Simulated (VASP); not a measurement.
# Be (P6_3/mmc) in VASP: notebook

Be is run at these levels: r2SCAN; tasks: single point.

Everything below comes from runs of VASP 6.6.1. Logs are shortened: lines on timing, memory, paths and dates and some standing lists are left out, and cuts for length are marked.

## (1) The cell of the first run

It takes space group P6_3/mmc (No. 194, hexagonal). The conventional cell has a = 2.265 Å, b = 2.265 Å, c = 3.561 Å, α = 90.00°, β = 90.00°, γ = 120.00°. Be (site symmetry -6m2) has 12 Be at 2.21 to 2.26 Å within 2.9 Å.

## (2) Single point, r2SCAN

File POSCAR:

```
Be
1.0
    2.2645998697      0.0000000000      0.0000000000
   -1.1322999349      1.9612010165      0.0000000000
    0.0000000000      0.0000000000      3.5612588026
Be
2
Direct
    0.3333333333      0.6666666667      0.2500000000
    0.6666666667      0.3333333333      0.7500000000
```

File INCAR.step1:

```
  ALGO = Normal
  EDIFF = 1E-4
  ENCUT = 520
  GGA = PE
  ISMEAR = -1
  LASPH = T
  LCHARG = F
  LREAL = F
  LWAVE = T
  NBANDS = 9
  NELM = 60
  PREC = Accurate
  SIGMA = 1.0
```

File INCAR.step2:

```
  ALGO = Normal
  EDIFF = 1E-6
  ENCUT = 520
  ISIF = 2
  ISMEAR = -1
  ISTART = 1
  LASPH = T
  LCHARG = T
  LELF = T
  LMIXTAU = T
  LREAL = F
  LVHAR = T
  LWAVE = F
  METAGGA = R2SCAN
  NBANDS = 9
  NELM = 60
  PREC = Accurate
  SIGMA = 1.0
```

File KPOINTS:

```
k-points
0
Gamma
  16 16 9
```

Potentials or basis: VASP PAW PBE potentials, release 64 (Be).

The run is started by

```sh
$ cat potpaw_PBE.64/Be/POTCAR > POTCAR
$ cp INCAR.step1 INCAR
$ mpirun -np 1 vasp_std > vasp.out
$ cp INCAR.step2 INCAR
$ mpirun -np 1 vasp_std > vasp.out
```

OUTCAR:

```text
EDIFF = 1E-6
   ENCUT = 520
   ISIF = 2
   ISMEAR = -1
   ISTART = 1
   LASPH = T
   LREAL = F
   METAGGA = R2SCAN
   NELM = 60
   PREC = Accurate

 ion  position               nearest neighbor table
   1  0.333  0.667  0.250-   2 2.21   2 2.21   2 2.21   2 2.21   2 2.21   2 2.21
   2  0.667  0.333  0.750-   1 2.21   1 2.21   1 2.21   1 2.21   1 2.21   1 2.21

  LATTYP: Found a hexagonal cell.
 ALAT       =     2.2645998697
 C/A-ratio  =     1.5725775004

  Lattice vectors:

 A1 = (   2.2645998697,   0.0000000000,   0.0000000000)
 A2 = (  -1.1322999349,   1.9612010165,   0.0000000000)
 A3 = (   0.0000000000,   0.0000000000,   3.5612588026)

Analysis of symmetry for initial positions (statically):
=====================================================================
 Subroutine PRICEL returns:
 Original cell was already a primitive cell.

 Routine SETGRP: Setting up the symmetry group for a
 hexagonal supercell.

 Subroutine GETGRP returns: Found 24 space group operations
 (whereof 12 operations were pure point group operations)
 out of a pool of 24 trial point group operations.

The static configuration has the point symmetry D_3d.
 The point group associated with its full space group is D_6h.

Analysis of symmetry for dynamics (positions and initial velocities):
=====================================================================
 Subroutine PRICEL returns:
 Original cell was already a primitive cell.

 Routine SETGRP: Setting up the symmetry group for a
 hexagonal supercell.

 Subroutine GETGRP returns: Found 24 space group operations
 (whereof 12 operations were pure point group operations)
 out of a pool of 24 trial point group operations.

The dynamic configuration has the point symmetry D_3d.
 The point group associated with its full space group is D_6h.

 Subroutine INISYM returns: Found 24 space group operations
 (whereof 12 operations are pure point group operations),
 and found     1 'primitive' translations

----------------------------------------------------------------------------------------

                                     Primitive cell

  volume of cell :      15.8167

  direct lattice vectors                    reciprocal lattice vectors
     2.264599870  0.000000000  0.000000000     0.441579112  0.254945819  0.000000000
    -1.132299935  1.961201017  0.000000000     0.000000000  0.509891639  0.000000000
     0.000000000  0.000000000  3.561258803     0.000000000  0.000000000  0.280799587

  length of vectors
     2.264599870  2.264599870  3.561258803     0.509891639  0.509891639  0.280799587

  position of ions in fractional coordinates (direct lattice)
     0.333333333  0.666666667  0.250000000
     0.666666667  0.333333333  0.750000000

  ion indices of the primitive-cell ions
   primitive index   ion index
                 1           1
                 2           2

----------------------------------------------------------------------------------------

 KPOINTS: k-points

Automatic generation of k-mesh.
 Grid dimensions read from file:
 generate k-points for:   16   16    9

 Generating k-lattice:

  Cartesian coordinates                     Fractional coordinates (reciprocal lattice)
     0.027598695  0.015934114  0.000000000     0.062500000  0.000000000  0.000000000
     0.000000000  0.031868227  0.000000000     0.000000000  0.062500000  0.000000000
     0.000000000  0.000000000  0.031199954     0.000000000  0.000000000  0.111111111

  Length of vectors
     0.031868227  0.031868227  0.031199954

  Shift w.r.t. Gamma in fractional coordinates (k-lattice)
     0.000000000  0.000000000  0.000000000

 Subroutine IBZKPT returns following result:
 ===========================================

 Found    150 irreducible k-points:

 Following reciprocal coordinates:
            Coordinates               Weight
  0.000000  0.000000  0.000000      1.000000
  0.062500 -0.000000  0.000000      6.000000
  0.125000 -0.000000  0.000000      6.000000
  0.187500  0.000000  0.000000      6.000000
  0.250000 -0.000000  0.000000      6.000000
  0.312500  0.000000  0.000000      6.000000
[... 16 lines left out ...]
  0.187500  0.187500  0.000000      6.000000
  0.250000  0.187500  0.000000     12.000000
 [... further k-points ...]
   k-points           NKPTS =    150   k-points in BZ     NKDIM =    150   number of bands    NBANDS=      9
   number of dos      NEDOS =    301   number of ions     NIONS =      2
   total plane-waves  NPLWV =   9072
   dimension x,y,z NGX =    18 NGY =   18 NGZ =   28
   dimension x,y,z NGXF=    36 NGYF=   36 NGZF=   56
   ions per type =               2
   NGX,Y,Z   is equivalent  to a cutoff of  13.21, 13.21, 13.07 a.u.
   NGXF,Y,Z  is equivalent  to a cutoff of  26.43, 26.43, 26.14 a.u.
 SYSTEM =  unknown system
   PREC   = accura    normal or accurate (medium, high low for compatibility)
   ISTART =      1    job   : 0-new  1-cont  2-samecut
   ICHARG =      0    charge: 1-file 2-atom 10-const
   ISPIN  =      1    spin polarized calculation?
   LNONCOLLINEAR =      F non collinear calculations
   LSORBIT =      F    spin-orbit coupling
   LASPH  =      T    aspherical Exc in radial PAW
   ENCUT  =  520.0 eV  38.22 Ry    6.18 a.u.   4.21  4.21  6.62*2*pi/ulx,y,z
   NELM   =     60;   NELMIN=  2; NELMDL=  0     # of ELM steps
   EDIFF  = 0.1E-05   stopping-criterion for ELM
   LREAL  =      F    real-space projection
[... 7 lines left out ...]
   TEBEG  =    0.0;   TEEND  =   0.0 temperature during run
   PSTRESS=    0.0 pullay stress
   NELECT =       4.0000    total number of electrons
   NUPDOWN=      -1.0000    fix difference up-down
   EMIN   =  10.00;   EMAX   =-10.00  energy-range for DOS
   EFERMI =   0.00;   METHOD = LEGACY
   ISMEAR =    -1;   SIGMA  =   1.00  broadening in eV -4-tet -1-fermi 0-gaus
   EFERMI_NEDOS =   21; number of points for ismear=-14 and -15
   IALGO  =     38    algorithm
   IMIX   =      4    mixing-type and parameters
     AMIX     =   0.40;   BMIX     =  1.00
     AMIX_MAG =   1.60;   BMIX_MAG =  1.00
  volume/ion in A,a.u.               =       7.91        53.37
  Fermi-wavevector in a.u.,A,eV,Ry     =   1.035275  1.956386 14.582651  1.071795
  Thomas-Fermi vector in A             =   2.169611
   LORBIT       =      0    0 simple, 1 ext, 2 COOP (PROOUT), +10 PAW based schemes
   METAGGA = R2SCAN    functional components
   LHFCALC =     F    Hartree Fock is set to
   AEXX    =    0.0000 exact exchange contribution
   IVDW    =     0    specifies the selected vdW correction
   LEPSILON=     F    determine dielectric tensor
   LRPA    =     F    only Hartree local field effects (RPA)
 non-spin polarized calculation
  energy-cutoff  :      520.00
  volume of cell :       15.82
 maximum number of plane-waves:       440
 NGX is ok and might be reduce to    18

 number of electron       4.0000000 magnetization

 Free energy of the ion-electron system (eV)
  ---------------------------------------------------
  ext. energy  EPLUGINS =         0.00000000
  ---------------------------------------------------
  free energy    TOTEN  =        -9.12493668 eV

  energy without entropy =       -8.00780523  energy(sigma->0) =       -8.56637096

 E-fermi :   7.0230     XC(G=0): -11.2657

 val. band max:        6.7317751051   @ k =   0.3125   0.1875   0.0000
 cond. band min:       7.0856617957   @ k =   0.3125   0.1250   0.0000
 fundamental gap:      0.3538866906
 Fermi energy:         7.0230240275

 k-point     1 :       0.0000    0.0000    0.0000
  band No.  band energies     occupation
      1      -5.1182      1.99999
      2       2.3828      1.98087
      3       8.2101      0.46757
      4      24.4357      0.00000
      5      24.4357      0.00000
      6      27.4723      0.00000
      7      27.4723      0.00000
      8      29.8406      0.00000
      9      35.5831      0.00000

 k-point     2 :       0.0625   -0.0000    0.0000
  band No.  band energies     occupation
      1      -4.9969      1.99999
      2       2.5393      1.97767
      3       8.2509      0.45311
      4      23.3864      0.00000
      5      23.6698      0.00000
      6      27.4831      0.00000
      7      27.9051      0.00000
      8      29.6011      0.00000
      9      33.8703      0.00000

 k-point     3 :       0.1250   -0.0000    0.0000
  band No.  band energies     occupation
      1      -4.6326      1.99998
      2       3.0085      1.96454
      3       8.3627      0.41514
      4      20.9835      0.00000
      5      22.2551      0.00000
      6      27.4041      0.00000
      7      28.2191      0.00000
      8      28.7188      0.00000
      9      31.2428      0.00000

 k-point     4 :       0.1875    0.0000    0.0000
  band No.  band energies     occupation
      1      -4.0253      1.99997
      2       3.7885      1.92423
      3       8.4975      0.37254
      4      18.2235      0.00003
      5      20.8419      0.00000
      6      26.8358      0.00000
      7      26.8617      0.00000
      8      27.8982      0.00000
      9      28.8744      0.00000
[... 205 lines left out ...]
 k-point    22 :       0.4375    0.1250    0.0000
  band No.  band energies     occupation
      1       2.1698      1.98451
      2       4.0914      1.89877
      3      11.5158      0.02213
      4      12.8952      0.00562
      5      14.2698      0.00142
      6      14.3869      0.00127
      7      20.5436      0.00000
      8      24.5627      0.00000
      9      26.2516      0.00000

 k-point    23 :       0.1875    0.1875    0.0000
  band No.  band energies     occupation
      1      -1.8325      1.99971
      2       6.5704      1.22253
      3       8.6805      0.32021
      4      12.9863      0.00513
      5      16.1908      0.00021
      6      22.1221      0.00000
      7      24.2033      0.00000
      8      24.9182      0.00000
      9      26.8995      0.00000

 k-point    24 :       0.2500    0.1875    0.0000
  band No.  band energies     occupation
      1      -0.6167      1.99904
      2       8.0884      0.51255
      3       8.2254      0.46210
      4      11.2057      0.03006
      5      15.3093      0.00050
      6      19.8683      0.00001
      7      22.9539      0.00000
      8      24.2636      0.00000
      9      25.0168      0.00000

 [... further k-points ...]

------------------------ aborting loop because EDIFF is reached ----------------------------------------

  FORCE on cell =-STRESS in cart. coord.  units (eV):
  Direction    XX          YY          ZZ          XY          YZ          ZX
  --------------------------------------------------------------------------------------
  -------------------------------------------------------------------------------------
  Total        0.4451857      0.4451857      0.8162603     -0.0000000      0.0000000      0.0000000
  in kB       45.0956468     45.0956468     82.6841254     -0.0000000      0.0000000      0.0000000
  external PRESSURE =      57.6251397 kB  Pullay stress =       0.0000000 kB

 VOLUME and BASIS-vectors are now :
 -----------------------------------------------------------------------------
  energy-cutoff  :      520.00
  volume of cell :       15.82
      direct lattice vectors                 reciprocal lattice vectors
     2.264599870  0.000000000  0.000000000     0.441579112  0.254945819  0.000000000
    -1.132299935  1.961201017  0.000000000     0.000000000  0.509891639  0.000000000
     0.000000000  0.000000000  3.561258803     0.000000000  0.000000000  0.280799587

 POSITION                                       TOTAL-FORCE (eV/Angst)
 -----------------------------------------------------------------------------------
     -0.00000      1.30747      0.89031        -0.000000     -0.000000      0.000000
      1.13230      0.65373      2.67094         0.000000      0.000000      0.000000
 -----------------------------------------------------------------------------------
    total drift:                                0.000000     -0.000000      0.000000

  FREE ENERGIE OF THE ION-ELECTRON SYSTEM (eV)
  ---------------------------------------------------
  free  energy   TOTEN  =        -9.1249366807 eV

  energy  without entropy=       -8.0078052346  energy(sigma->0) =       -8.56637096
```

It took 26 s on 1 thread of Intel Xeon 8481C, shared host; peak memory 0.14 GiB.

Results:

- Free energy: -9.1249 eV
- Pressure: 5.8 GPa
- Band gap on the k mesh: zero (bands 2 and 3 overlap by 1.70 eV)

Stress tensor (GPa, compression positive):
```
4.51 0.00 0.00
0.00 4.51 0.00
0.00 0.00 8.27
```

Levels at points of the mesh, in eV from the Fermi level:
```
           k point  band 1  band 2  band 3  band 4  band 5
(0.00, 0.00, 0.00)  -12.14   -4.64    1.19   17.41   17.41
(0.50, 0.00, 0.00)   -5.30   -3.28    4.03    6.89    7.33
```

Caveat: the cell stands under pressure; so wide a smearing shifts energies and pressures; the PAW data sets were made with another functional, which shifts forces and pressure a little.

## (3) Single point, r2SCAN

POSCAR is that of step 2.

File INCAR.step1:

```
PREC = Accurate
ENCUT = 520
ISMEAR = 1
SIGMA = 0.2
LREAL = F
LASPH = T
NELM = 60
NBANDS = 9
GGA = PE
ALGO = Normal
EDIFF = 1E-4
LWAVE = T
LCHARG = F
```

File INCAR.step2:

```
PREC = Accurate
ENCUT = 520
EDIFF = 1E-6
ISMEAR = 1
SIGMA = 0.2
LREAL = F
LASPH = T
NELM = 60
ALGO = Normal
ISIF = 2
LWAVE = F
LCHARG = F
METAGGA = R2SCAN
LMIXTAU = T
NBANDS = 9
ISTART = 1
```

File KPOINTS:

```
Automatic mesh
0
Gamma
  16 16 9
```

Potentials or basis: VASP PAW PBE potentials, release 64 (Be).

The run is started by

```sh
$ cat potpaw_PBE.64/Be/POTCAR > POTCAR
$ cp INCAR.step1 INCAR
$ mpirun -np 1 vasp_std > vasp.out
$ cp INCAR.step2 INCAR
$ mpirun -np 1 vasp_std > vasp.out
```

Run time: 57 s. Hardware: 1 thread of Intel Xeon Platinum 8488C (Sapphire Rapids), shared host; peak memory 0.13 GiB.

The run converged. Its results:

```yaml
Free_energy: -8.6863 eV
Pressure: 0.2 GPa
Band_gap_on_the_k_mesh: zero (bands 2 and 3 overlap by 1.70 eV)
```

Levels at points of the mesh, in eV from the Fermi level:
| k point | band 1 | band 2 | band 3 | band 4 | band 5 | band 6 | band 7 |
| --- | --- | --- | --- | --- | --- | --- | --- |
| (0.00, 0.00, 0.00) | -12.21 | -4.71 | 1.11 | 17.33 | 17.33 | 20.37 | 20.37 |
| (0.50, 0.00, 0.00) | -5.38 | -3.35 | 3.96 | 6.81 | 7.25 | 10.21 | 10.64 |

Caveat: the PAW data sets were made with another functional, which shifts forces and pressure a little.

The gap in the log of VASP goes by the Fermi energy; the results here count the filled bands.